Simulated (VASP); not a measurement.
# Si3N4 (P6_3/m) in VASP: a series of runs

The runs below take Si3N4 through relaxation of cell and atoms, with PBEsol, LDA.

All numbers are computed with VASP 6.6.1; they aren't measurements. Logs are shortened: lines on timing, memory, paths and dates and some standing lists are left out, and cuts for length are marked.

## Step 1: The cell of the first run

Symmetry: P6_3/m, No. 176, hexagonal system. The conventional cell has a = 7.604 Å, b = 7.604 Å, c = 2.906 Å, α = 90.00°, β = 90.00°, γ = 120.00°. Si (site symmetry m) has 4 N at 1.73 to 1.74 Å within 2.3 Å. Within 2.3 Å of N (site symmetry m) lie 3 Si at 1.74 Å. N (site symmetry -6) has 3 Si at 1.73 Å within 2.3 Å.

## Step 2: Relaxation of cell and atoms, PBEsol

File INCAR:

```
SYSTEM = Si3N4
ALGO = Normal ; EDIFF = 1E-7
EDIFFG = -0.01 ; ENCUT = 600
GGA = PS ; GGA_COMPAT = .False.
IBRION = 2 ; ISIF = 3
ISMEAR = -1 ; LASPH = .True.
LCHARG = .False. ; LREAL = .False.
LWAVE = .False. ; NELM = 120
NELMIN = 4 ; NSW = 80
PREC = Accurate ; SIGMA = 0.02
```

File KPOINTS:

```
k-points
0
Gamma
  6 6 2
  0 0 0
```

File POSCAR:

```
Si3N4
1.0
    7.6044000000      0.0000000000      0.0000000000
   -3.8022000000      6.5856035800      0.0000000000
    0.0000000000      0.0000000000      2.9063000000
Si N
6 8
Direct
    0.7684770000      0.1745570000      0.2500000000
    0.5939200000      0.7684770000      0.7500000000
    0.8254430000      0.5939200000      0.2500000000
    0.2315230000      0.8254430000      0.7500000000
    0.4060800000      0.2315230000      0.2500000000
    0.1745570000      0.4060800000      0.7500000000
    0.0305000000      0.3302400000      0.2500000000
    0.7002600000      0.0305000000      0.7500000000
    0.6697600000      0.7002600000      0.2500000000
    0.9695000000      0.6697600000      0.7500000000
    0.2997400000      0.9695000000      0.2500000000
    0.3302400000      0.2997400000      0.7500000000
    0.6666666700      0.3333333300      0.2500000000
    0.3333333300      0.6666666700      0.7500000000
```

Potentials or basis: VASP PAW PBE potentials, release 64 (Si, N).

Run with:

```sh
$ cat potpaw_PBE.64/Si/POTCAR potpaw_PBE.64/N/POTCAR > POTCAR
$ mpirun -np 1 vasp_std > vasp.out
```

OUTCAR:

```text
SYSTEM = Si3N4
   EDIFF = 1E-7
   EDIFFG = -0.01
   ENCUT = 600
   GGA = PS
   IBRION = 2
   ISIF = 3
   ISMEAR = -1
   LASPH = .True.
   LREAL = .False.
   NELM = 120
   NELMIN = 4
   NSW = 80
   PREC = Accurate

 ion  position               nearest neighbor table
   1  0.768  0.175  0.250-  13 1.73   8 1.74   8 1.74   7 1.74   3 3.00   5 3.00   2 3.05   2 3.05
                             6 3.05   6 3.05
   2  0.594  0.768  0.750-  14 1.73   9 1.74   9 1.74   8 1.74   6 3.00   4 3.00   1 3.05   1 3.05
                             3 3.05   3 3.05
   3  0.825  0.594  0.250-  13 1.73  10 1.74  10 1.74   9 1.74   1 3.00   5 3.00   4 3.05   4 3.05
                             2 3.05   2 3.05
   4  0.232  0.825  0.750-  14 1.73  11 1.74  11 1.74  10 1.74   6 3.00   2 3.00   5 3.05   5 3.05
                             3 3.05   3 3.05
   5  0.406  0.232  0.250-  13 1.73  12 1.74  12 1.74  11 1.74   3 3.00   1 3.00   4 3.05   4 3.05
                             6 3.05   6 3.05
   6  0.175  0.406  0.750-  14 1.73   7 1.74   7 1.74  12 1.74   4 3.00   2 3.00   1 3.05   1 3.05
                             5 3.05   5 3.05
   7  0.031  0.330  0.250-   6 1.74   6 1.74   1 1.74
   8  0.700  0.031  0.750-   1 1.74   1 1.74   2 1.74
   9  0.670  0.700  0.250-   2 1.74   2 1.74   3 1.74
  10  0.969  0.670  0.750-   3 1.74   3 1.74   4 1.74
  11  0.300  0.969  0.250-   4 1.74   4 1.74   5 1.74
  12  0.330  0.300  0.750-   5 1.74   5 1.74   6 1.74
  13  0.667  0.333  0.250-   1 1.73   3 1.73   5 1.73
  14  0.333  0.667  0.750-   4 1.73   6 1.73   2 1.73

  LATTYP: Found a hexagonal cell.
 ALAT       =     7.6044000000
 C/A-ratio  =     0.3821866288

  Lattice vectors:

 A1 = (   7.6044000000,   0.0000000000,   0.0000000000)
 A2 = (  -3.8022000000,   6.5856035800,   0.0000000000)
 A3 = (   0.0000000000,   0.0000000000,   2.9063000000)

Analysis of symmetry for initial positions (statically):
=====================================================================
 Subroutine PRICEL returns:
 Original cell was already a primitive cell.

 Routine SETGRP: Setting up the symmetry group for a
 hexagonal supercell.

 Subroutine GETGRP returns: Found 12 space group operations
 (whereof  6 operations were pure point group operations)
 out of a pool of 24 trial point group operations.

The static configuration has the point symmetry S_6 .
 The point group associated with its full space group is C_6h.

Analysis of symmetry for dynamics (positions and initial velocities):
=====================================================================
 Subroutine PRICEL returns:
 Original cell was already a primitive cell.

 Routine SETGRP: Setting up the symmetry group for a
 hexagonal supercell.

 Subroutine GETGRP returns: Found 12 space group operations
 (whereof  6 operations were pure point group operations)
 out of a pool of 24 trial point group operations.

The dynamic configuration has the point symmetry S_6 .
 The point group associated with its full space group is C_6h.

 Subroutine INISYM returns: Found 12 space group operations
 (whereof  6 operations are pure point group operations),
 and found     1 'primitive' translations

----------------------------------------------------------------------------------------

                                     Primitive cell

  volume of cell :     145.5462

  direct lattice vectors                    reciprocal lattice vectors
     7.604400000  0.000000000  0.000000000     0.131502814  0.075923185  0.000000000
    -3.802200000  6.585603580  0.000000000     0.000000000  0.151846370  0.000000000
     0.000000000  0.000000000  2.906300000     0.000000000  0.000000000  0.344080102

  length of vectors
     7.604400000  7.604400000  2.906300000     0.151846370  0.151846370  0.344080102

  position of ions in fractional coordinates (direct lattice)
     0.768477000  0.174557000  0.250000000
     0.593920000  0.768477000  0.750000000
     0.825443000  0.593920000  0.250000000
     0.231523000  0.825443000  0.750000000
     0.406080000  0.231523000  0.250000000
     0.174557000  0.406080000  0.750000000
     0.030500000  0.330240000  0.250000000
     0.700260000  0.030500000  0.750000000
     0.669760000  0.700260000  0.250000000
     0.969500000  0.669760000  0.750000000
     0.299740000  0.969500000  0.250000000
     0.330240000  0.299740000  0.750000000
     0.666666670  0.333333330  0.250000000
     0.333333330  0.666666670  0.750000000

  ion indices of the primitive-cell ions
   primitive index   ion index
                 1           1
                 2           2
                 3           3
                 4           4
                 5           5
                 6           6
                 7           7
                 8           8
                 9           9
                10          10
                11          11
                12          12
                13          13
                14          14

----------------------------------------------------------------------------------------

 KPOINTS: k-points

Automatic generation of k-mesh.
 Grid dimensions read from file:
 generate k-points for:    6    6    2

 Generating k-lattice:

  Cartesian coordinates                     Fractional coordinates (reciprocal lattice)
     0.021917136  0.012653864  0.000000000     0.166666667  0.000000000  0.000000000
     0.000000000  0.025307728  0.000000000     0.000000000  0.166666667  0.000000000
     0.000000000  0.000000000  0.172040051     0.000000000  0.000000000  0.500000000

  Length of vectors
     0.025307728  0.025307728  0.172040051

  Shift w.r.t. Gamma in fractional coordinates (k-lattice)
     0.000000000  0.000000000  0.000000000

 Subroutine IBZKPT returns following result:
 ===========================================

 Found     16 irreducible k-points:

 Following reciprocal coordinates:
            Coordinates               Weight
  0.000000  0.000000  0.000000      1.000000
  0.166667  0.000000  0.000000      6.000000
  0.333333  0.000000  0.000000      6.000000
  0.500000  0.000000  0.000000      3.000000
  0.166667  0.166667  0.000000      6.000000
  0.333333  0.166667  0.000000      6.000000
[... 8 lines left out ...]
 -0.333333  0.500000  0.500000      6.000000
  0.333333  0.333333  0.500000      2.000000
   k-points           NKPTS =     16   k-points in BZ     NKDIM =     16   number of bands    NBANDS=     40
   number of dos      NEDOS =    301   number of ions     NIONS =     14
   total plane-waves  NPLWV =  98304
   dimension x,y,z NGX =    64 NGY =   64 NGZ =   24
   dimension x,y,z NGXF=   128 NGYF=  128 NGZF=   48
   ions per type =               6   8
   NGX,Y,Z   is equivalent  to a cutoff of  13.99, 13.99, 13.73 a.u.
   NGXF,Y,Z  is equivalent  to a cutoff of  27.98, 27.98, 27.46 a.u.
 SYSTEM =  Si3N4
   PREC   = accura    normal or accurate (medium, high low for compatibility)
   ISTART =      0    job   : 0-new  1-cont  2-samecut
   ICHARG =      2    charge: 1-file 2-atom 10-const
   ISPIN  =      1    spin polarized calculation?
   LNONCOLLINEAR =      F non collinear calculations
   LSORBIT =      F    spin-orbit coupling
   LASPH  =      T    aspherical Exc in radial PAW
   ENCUT  =  600.0 eV  44.10 Ry    6.64 a.u.  15.19 15.19  5.80*2*pi/ulx,y,z
   NELM   =    120;   NELMIN=  4; NELMDL= -5     # of ELM steps
   EDIFF  = 0.1E-06   stopping-criterion for ELM
   LREAL  =      F    real-space projection
   EDIFFG = -.1E-01   stopping-criterion for IOM
   NSW    =     80    number of steps for IOM
   IBRION =      2    ionic relax: 0-MD 1-quasi-New 2-CG
   NFREE  =      1    steps in history (QN), initial steepest desc. (CG)
   ISIF   =      3    stress and relaxation
   ISYM   =      2    0-nonsym 1-usesym 2-fastsym
   POTIM  = 0.5000    time-step for ionic-motion
   TEBEG  =    0.0;   TEEND  =   0.0 temperature during run
   PSTRESS=    0.0 pullay stress
   NELECT =      64.0000    total number of electrons
   NUPDOWN=      -1.0000    fix difference up-down
   EMIN   =  10.00;   EMAX   =-10.00  energy-range for DOS
   EFERMI =   0.00;   METHOD = LEGACY
   ISMEAR =    -1;   SIGMA  =   0.02  broadening in eV -4-tet -1-fermi 0-gaus
   EFERMI_NEDOS =   21; number of points for ismear=-14 and -15
   IALGO  =     38    algorithm
   IMIX   =      4    mixing-type and parameters
     AMIX     =   0.40;   BMIX     =  1.00
     AMIX_MAG =   1.60;   BMIX_MAG =  1.00
  volume/ion in A,a.u.               =      10.40        70.16
  Fermi-wavevector in a.u.,A,eV,Ry     =   1.244900  2.352520 21.085986  1.549776
  Thomas-Fermi vector in A             =   2.379146
   LORBIT       =      0    0 simple, 1 ext, 2 COOP (PROOUT), +10 PAW based schemes
   GGA     = PS    functional components
   LHFCALC =     F    Hartree Fock is set to
   AEXX    =    0.0000 exact exchange contribution
   IVDW    =     0    specifies the selected vdW correction
   LEPSILON=     F    determine dielectric tensor
   LRPA    =     F    only Hartree local field effects (RPA)
 conjugate gradient relaxation of ions
 non-spin polarized calculation
  energy-cutoff  :      600.00
  volume of cell :      145.55
 maximum number of plane-waves:      4881
 NGX is ok and might be reduce to    64

--------------------------------------- Ionic step        1  -------------------------------------------

 number of electron      63.9999993 magnetization

 Free energy of the ion-electron system (eV)
  ---------------------------------------------------
  ext. energy  EPLUGINS =         0.00000000
  ---------------------------------------------------
  free energy    TOTEN  =      -118.39036046 eV

  energy without entropy =     -118.39036046  energy(sigma->0) =     -118.39036046

------------------------ aborting loop because EDIFF is reached ----------------------------------------

  FORCE on cell =-STRESS in cart. coord.  units (eV):
  Direction    XX          YY          ZZ          XY          YZ          ZX
  --------------------------------------------------------------------------------------
  -------------------------------------------------------------------------------------
  Total       -1.2793382     -1.2793382      9.6839163     -0.0000001      0.0000000     -0.0000000
  in kB      -14.0829930    -14.0829930    106.6008410     -0.0000009      0.0000000     -0.0000000
  external PRESSURE =      26.1449517 kB  Pullay stress =       0.0000000 kB
[... 125 lines left out ...]
  FREE ENERGIE OF THE ION-ELECTRON SYSTEM (eV)
  ---------------------------------------------------
  free  energy   TOTEN  =      -118.5240668137 eV

  energy  without entropy=     -118.5240668136  energy(sigma->0) =     -118.52406681

[... ionic steps 4 to 14 ...]

--------------------------------------- Ionic step       15  -------------------------------------------

 number of electron      64.0000005 magnetization

------------------------ aborting loop because EDIFF is reached ----------------------------------------

  FORCE on cell =-STRESS in cart. coord.  units (eV):
  Direction    XX          YY          ZZ          XY          YZ          ZX
  --------------------------------------------------------------------------------------
  -------------------------------------------------------------------------------------
  Total        0.0415357      0.0415357      0.2462054     -0.0000001      0.0000000      0.0000000
  in kB        0.4537111      0.4537111      2.6894011     -0.0000009      0.0000000      0.0000000
  external PRESSURE =       1.1989411 kB  Pullay stress =       0.0000000 kB
[... 81 lines left out ...]
  energy  without entropy=     -118.5517421622  energy(sigma->0) =     -118.55174216

--------------------------------------- Ionic step       17  -------------------------------------------

 number of electron      64.0000006 magnetization

 Free energy of the ion-electron system (eV)
  ---------------------------------------------------
  ext. energy  EPLUGINS =         0.00000000
  ---------------------------------------------------
  free energy    TOTEN  =      -118.55174490 eV

  energy without entropy =     -118.55174490  energy(sigma->0) =     -118.55174490

 E-fermi :   6.8580     XC(G=0): -10.9837

 val. band max:        6.3465084346   @ k =   0.0000   0.0000   0.0000
 cond. band min:      10.2646011129   @ k =   0.0000   0.0000   0.0000
 fundamental gap:      3.9180926782
 Fermi energy:         6.8579933974

 k-point     1 :       0.0000    0.0000    0.0000
  band No.  band energies     occupation
      1     -11.4750      2.00000
      2      -9.9861      2.00000
      3      -9.9861      2.00000
      4      -9.3214      2.00000
      5      -9.1611      2.00000
      6      -9.1611      2.00000
[... 718 lines left out ...]
  FREE ENERGIE OF THE ION-ELECTRON SYSTEM (eV)
  ---------------------------------------------------
  free  energy   TOTEN  =      -118.5517448990 eV

  energy  without entropy=     -118.5517448990  energy(sigma->0) =     -118.55174490

 reached required accuracy - stopping structural energy minimisation
```

Wall time 22 min (1 thread of Oxide Virtual Turin-like, shared host); peak memory 0.31 GiB.

Results:

```yaml
Free_energy: -118.5517 eV
Relaxed_volume: 10.49 Å³/atom
Relaxed_cell: a = 7.544 Å, b = 7.544 Å, c = 2.978 Å, α = 90.00°, β = 90.00°, γ = 120.00°
Space_group_after_relaxing_to_0.1_Å: P6_3/m (No. 176)
Energy_gained_by_relaxing: 11.5 meV/atom
Ionic_steps: 17
Pressure_after_relaxing: 0.0 GPa
Largest_force_after_relaxing: 0.008 eV/Å
Band_gap_on_the_k_mesh: 3.92 eV
```

Forces in eV/Å, atoms in the order of the input:
```
Si   0.000 -0.006  0.000
Si   0.005 -0.003  0.000
Si   0.005  0.003  0.000
Si   0.000  0.006  0.000
Si  -0.005  0.003  0.000
Si  -0.005 -0.003  0.000
N    0.008  0.003  0.000
N    0.001  0.008  0.000
N   -0.006  0.005  0.000
N   -0.008 -0.003  0.000
N   -0.001 -0.008  0.000
N    0.006 -0.005  0.000
N    0.000  0.000  0.000
N    0.000  0.000  0.000
```

The path:
| step | energy change (eV) | largest force (eV/Å) | pressure (GPa) | volume (Å³) |
| --- | --- | --- | --- | --- |
| 1 | 0.0000 | 0.3536 | 2.61 | 145.55 |
| 2 | -0.1097 | 0.2844 | -4.03 | 149.08 |
| 3 | -0.1337 | 0.2285 | -2.11 | 148.01 |
| 4 | -0.1476 | 0.2044 | 1.37 | 145.78 |
| 5 | -0.1534 | 0.1431 | 0.12 | 146.56 |
| 6 | -0.1571 | 0.0967 | 0.35 | 146.45 |
| 7 | -0.1572 | 0.1048 | 0.38 | 146.43 |
| 8 | -0.1596 | 0.0511 | 0.10 | 146.61 |
| 9 | -0.1599 | 0.0340 | -0.05 | 146.70 |
| 10 | -0.1602 | 0.0324 | 0.01 | 146.68 |
| 11 | -0.1605 | 0.0392 | 0.14 | 146.63 |
| 12 | -0.1604 | 0.0736 | 0.40 | 146.52 |
| 13 | -0.1606 | 0.0491 | 0.23 | 146.59 |
| 14 | -0.1608 | 0.0443 | 0.20 | 146.61 |
| 15 | -0.1611 | 0.0305 | 0.12 | 146.67 |
| 16 | -0.1614 | 0.0184 | -0.04 | 146.80 |
| 17 | -0.1614 | 0.0082 | -0.03 | 146.79 |

Final structure:
```yaml
crystal:
  lattice:
    - [7.54397, 0.00000, 0.00000]
    - [-3.77199, 6.53327, 0.00000]
    - [0.00000, 0.00000, 2.97838]
  atoms:
    - { symbol: Si, position: [0.76954, 0.17370, 0.25000] }
    - { symbol: Si, position: [0.59584, 0.76954, 0.75000] }
    - { symbol: Si, position: [0.82630, 0.59584, 0.25000] }
    - { symbol: Si, position: [0.23046, 0.82630, 0.75000] }
    - { symbol: Si, position: [0.40416, 0.23046, 0.25000] }
    - { symbol: Si, position: [0.17370, 0.40416, 0.75000] }
    - { symbol: N, position: [0.03460, 0.32956, 0.25000] }
    - { symbol: N, position: [0.70504, 0.03460, 0.75000] }
    - { symbol: N, position: [0.67044, 0.70504, 0.25000] }
    - { symbol: N, position: [0.96540, 0.67044, 0.75000] }
    - { symbol: N, position: [0.29496, 0.96540, 0.25000] }
    - { symbol: N, position: [0.32956, 0.29496, 0.75000] }
    - { symbol: N, position: [0.66667, 0.33333, 0.25000] }
    - { symbol: N, position: [0.33333, 0.66667, 0.75000] }
```

Levels at points of the mesh, in eV from the valence-band top:
```
           k point  band 30  band 31  band 32  band 33  band 34  band 35
(0.00, 0.00, 0.00)    -0.26    -0.06     0.00     3.92     4.61     4.61
(0.50, 0.00, 0.00)    -0.42    -0.13    -0.05     4.39     4.41     4.50
(0.00, 0.00, 0.50)    -1.35    -0.95    -0.95     5.01     5.01     5.01
(0.50, 0.00, 0.50)    -1.21    -0.67    -0.67     5.18     5.18     6.01
```

Caveat: the k points lie up to 1.05 Å⁻¹ apart in the final cell; the PAW data sets were made with another functional, which shifts forces and pressure a little. A k mesh can miss the band edges.

## Step 3: Relaxation of cell and atoms, LDA

File INCAR:

```
ALGO = Normal
EDIFF = 1E-7
EDIFFG = -0.01
ENCUT = 600
GGA = CA
GGA_COMPAT = False
IBRION = 2
ISIF = 3
ISMEAR = -1
LASPH = True
LCHARG = False
LREAL = False
LWAVE = False
NELM = 120
NELMIN = 4
NSW = 80
PREC = Accurate
SIGMA = 0.02
```

File KPOINTS:

```
k-points
0
Gamma
  6 6 2
```

POSCAR is that of step 2.

Potentials or basis: VASP PAW LDA potentials, release 64 (Si, N).

Run with:

```sh
$ cat potpaw_LDA.64/Si/POTCAR potpaw_LDA.64/N/POTCAR > POTCAR
$ mpirun -np 1 vasp_std > vasp.out
```

Wall time 18 min (1 thread of Oxide Virtual Turin-like, shared host); peak memory 0.25 GiB.

It converged, with:

* Free energy: -124.6998 eV
* Relaxed volume: 10.28 Å³/atom
* Relaxed cell: a = 7.494 Å, b = 7.494 Å, c = 2.959 Å, α = 90.00°, β = 90.00°, γ = 120.00°
* Space group after relaxing (to 0.1 Å): P6_3/m (No. 176)
* Energy gained by relaxing: 11.2 meV/atom
* Ionic steps: 15
* Pressure after relaxing: 0.1 GPa
* Largest force after relaxing: 0.009 eV/Å
* Band gap on the k mesh: 3.92 eV

Forces in eV/Å, atoms in the order of the input:
```
Si  -0.008  0.003  0.000
Si  -0.006 -0.006  0.000
Si   0.002 -0.008  0.000
Si   0.008 -0.003  0.000
Si   0.006  0.006  0.000
Si  -0.002  0.008  0.000
N    0.006 -0.001  0.000
N    0.004  0.005  0.000
N   -0.002  0.006  0.000
N   -0.006  0.001  0.000
N   -0.004 -0.005  0.000
N    0.002 -0.006  0.000
N    0.000  0.000  0.000
N    0.000  0.000  0.000
```

Step by step:
| step | energy change (eV) | largest force (eV/Å) | pressure (GPa) | volume (Å³) |
| --- | --- | --- | --- | --- |
| 1 | 0.0000 | 0.3729 | -2.29 | 145.55 |
| 2 | -0.1282 | 0.3387 | 2.67 | 142.38 |
| 3 | -0.1389 | 0.2808 | 1.54 | 143.07 |
| 4 | -0.1382 | 0.3716 | -1.54 | 144.63 |
| 5 | -0.1501 | 0.1428 | 0.01 | 143.83 |
| 6 | -0.1536 | 0.0928 | -0.42 | 144.08 |
| 7 | -0.1537 | 0.0960 | -0.45 | 144.10 |
| 8 | -0.1559 | 0.0283 | 0.02 | 143.86 |
| 9 | -0.1560 | 0.0280 | 0.08 | 143.83 |
| 10 | -0.1562 | 0.0293 | 0.00 | 143.88 |
| 11 | -0.1567 | 0.0338 | -0.21 | 144.03 |
| 12 | -0.1569 | 0.0232 | -0.14 | 144.00 |
| 13 | -0.1571 | 0.0249 | 0.05 | 143.91 |
| 14 | -0.1571 | 0.0149 | 0.07 | 143.90 |
| 15 | -0.1571 | 0.0086 | 0.09 | 143.90 |

Final structure:
```
Si N
1.0
     7.49408    0.00000    0.00000
    -3.74704    6.49007    0.00000
     0.00000    0.00000    2.95859
Si N
6 8
Direct
  0.76928 0.17345 0.25000
  0.59583 0.76928 0.75000
  0.82655 0.59583 0.25000
  0.23072 0.82655 0.75000
  0.40416 0.23072 0.25000
  0.17345 0.40417 0.75000
  0.03440 0.32977 0.25000
  0.70464 0.03440 0.75000
  0.67023 0.70464 0.25000
  0.96560 0.67023 0.75000
  0.29536 0.96560 0.25000
  0.32977 0.29536 0.75000
  0.66667 0.33333 0.25000
  0.33333 0.66667 0.75000
```

Levels at points of the mesh, in eV from the valence-band top:
```tsv
k point	band 29	band 30	band 31	band 32	band 33	band 34	band 35	band 36
(0.00, 0.00, 0.00)	-0.93	-0.27	-0.06	0.00	3.92	4.67	4.67	4.77
(0.50, 0.00, 0.00)	-1.03	-0.43	-0.13	-0.06	4.41	4.47	4.52	5.17
(0.00, 0.00, 0.50)	-1.39	-1.39	-0.99	-0.99	5.03	5.03	5.03	5.03
(0.50, 0.00, 0.50)	-1.25	-1.25	-0.70	-0.70	5.22	5.22	6.03	6.03
```

Caveat: the k points lie up to 1.06 Å⁻¹ apart in the final cell.
